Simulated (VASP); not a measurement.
Write the native input for VASP 6.6.1 that does the following.

| Property | Result |
| --- | --- |
| Task | single point |
| Functional | PBE |
| Potentials or basis | VASP PAW PBE potentials, release 64 (Te, Mo_sv) |
| Cutoff | 500 eV |
| k mesh | 3 × 3 × 1, shifted |
| Occupations | fermi-dirac, width 0.01 eV |
| Spin | no spin polarisation |
| Dipole correction | no |
| Further INCAR settings | ALGO = Normal; EDIFF = 1e-06; NBANDS = 35; ISYM = 0 |

The structure of Te2Mo lies in POSCAR:

```
Te2Mo
1.0
    3.4730397829     -0.0000000010      0.0000000000
   -1.7365198906      3.0077406808      0.0000000000
    0.0000000000      0.0000000000     13.7729284500
Te Mo
4 2
Direct
    0.3341001447      0.6661083860      0.6166629196
    0.6661083860      0.3341001447      0.1166629196
    0.6658998553      0.3338916140      0.3833370804
    0.3338916140      0.6658998553      0.8833370804
    0.3337470880      0.6662529120      0.2500000000
    0.6662529120      0.3337470880      0.7500000000
```

These files were run (other wordings do the same):

INCAR

```
ALGO     = Normal         # electronic algorithm
EDIFF    = 1E-6           # SCF threshold, eV
ENCUT    = 500            # plane-wave cutoff, eV
GGA      = PE             # functional
GGA_COMPAT= False        
ISIF     = 2              # what is computed and relaxed
ISMEAR   = -1             # smearing method
ISYM     = 0            
LASPH    = True           # aspherical terms in the spheres
LCHARG   = True           # write CHGCAR
LELF     = True           # ELF
LREAL    = False          # projectors in reciprocal space
LVHAR    = True         
LWAVE    = False          # write WAVECAR
NBANDS   = 35             # bands
NELM     = 120            # most SCF steps
PREC     = Accurate       # precision mode
SIGMA    = 0.01           # smearing width, eV
```

KPOINTS

```
Automatic mesh
0
Gamma
  3 3 1
  0.25 0.25 0.25
```

Potentials or basis: VASP PAW PBE potentials, release 64 (Te, Mo_sv).

Command:

```bash
$ cat potpaw_PBE.64/Te/POTCAR potpaw_PBE.64/Mo_sv/POTCAR > POTCAR
$ mpirun -np 1 vasp_std > vasp.out
```

It gave:

| Item | Value |
| --- | --- |
| Pressure | 4.0 GPa |
| Largest force | 0.087 eV/Å |
| Band gap on the k mesh | 0.86 eV (least direct gap 1.26 eV) |

Caveat: the cell stands under pressure; spin-orbit coupling is left out, which moves the levels of the heavy elements; a shifted mesh leaves out Γ, where band edges can lie.

Wall time 8.8 min on 1 thread of Intel Xeon 8481C, with other jobs on the host, peak memory 0.39 GiB.
